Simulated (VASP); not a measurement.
Here is a VASP 6.6.1 calculation.

File INCAR:

```
PREC     = Accurate       # precision mode
ENCUT    = 400            # plane-wave cutoff, eV
EDIFF    = 1E-6           # SCF threshold, eV
ISMEAR   = 0              # smearing method
SIGMA    = 0.04           # smearing width, eV
LREAL    = F              # projectors in reciprocal space
LASPH    = T              # aspherical terms in the spheres
NELM     = 120            # most SCF steps
ALGO     = Normal         # electronic algorithm
ISIF     = 2              # what is computed and relaxed
LWAVE    = F              # write WAVECAR
LCHARG   = T              # write CHGCAR
LDIPOL   = T            
IDIPOL   = 3            
DIPOL    = 0.5 0.5 0.423
GGA      = RE             # functional
IVDW     = 12             # dispersion correction
LELF     = T              # ELF
LVHAR    = T            
LVACPOTAV= T            
NBANDS   = 43             # bands
GGA_COMPAT= F            
NELMDL   = -8
```

KPOINTS

```
regular mesh
0
Gamma
  6 6 1
```

The input POSCAR:

```
PtSe2
1.0
    5.5457270637      3.2018270131      0.0000000000
   -5.5457270637      3.2018270131      0.0000000000
    0.0000000000      0.0000000000     20.8200000000
Se Pt
6 3
Direct
    0.3333330000      0.3333330000      0.3590587156
    0.6716273126      1.0047239408      0.3590649563
    0.0001749739      0.6716247690      0.3590656670
    0.3375674961      1.0012519595      0.4866803532
    0.6639059919      0.6673688257      0.4866763833
    0.0036379637      0.3410217815      0.4866901381
    0.0017189673      0.0032342403      0.4244431892
    0.3350242080      0.6698721590      0.4219561141
    0.6683701573      0.3365377414      0.4230228060
```

Potentials or basis: VASP PAW PBE potentials, release 64 (Se, Pt).

The run is started by

```sh
$ cat potpaw_PBE.64/Se/POTCAR potpaw_PBE.64/Pt/POTCAR > POTCAR
$ mpirun -np 1 vasp_std > vasp.out
```

(1) Estimate the dispersion energy per atom.

(2) Estimate the largest force.

Answers

(1) -0.603 eV.

(2) 0.196 eV/Å.

Caveat: the PAW data sets were made with another functional, which shifts forces and pressure a little.

The revPBE+D3(BJ) single point behind this (9 atoms in its input) took 7.3 min (wall time) on one MPI rank of AMD EPYC 9R45 (Zen 5). The host was shared with other jobs.
